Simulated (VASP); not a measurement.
Runs of VASP 6.6.1 on Cu. The structure is cubic, space group Fm-3m (No. 225). Conventional cell: a = 3.582 Å, b = 3.582 Å, c = 3.582 Å, α = 90.00°, β = 90.00°, γ = 90.00°. Within 3.3 Å of Cu (site symmetry m-3m) lie 12 Cu at 2.53 Å. 

```tsv
k mesh	gap on the mesh (eV)	pressure (GPa)
20 × 20 × 20	none	(a)
16 × 16 × 16	none	6.9
6 × 6 × 6	none	8.0
14 × 14 × 14	none	6.9
```

Alike in all rows: task single point; level PBE; potentials or basis VASP PAW PBE potentials, release 64 (Cu); no spin polarisation; cell as given; cutoff (eV) 600; smearing gaussian 0.1 eV.

**Question.** Estimate the missing entries.

**Answer.** (a) 6.8.

Caveats: some runs use coarse meshes; the cell stands under pressure (at least some runs).

A gap of «none» marks levels without a gap at the run's occupations.

Run times: 4 timed runs behind this (PBE single point) took 3.1 to 18 s of wall time each, on one MPI rank of Intel Xeon 8481C. Launch command: `mpirun -np 1 vasp_std > vasp.out`. The hosts were shared with other jobs.
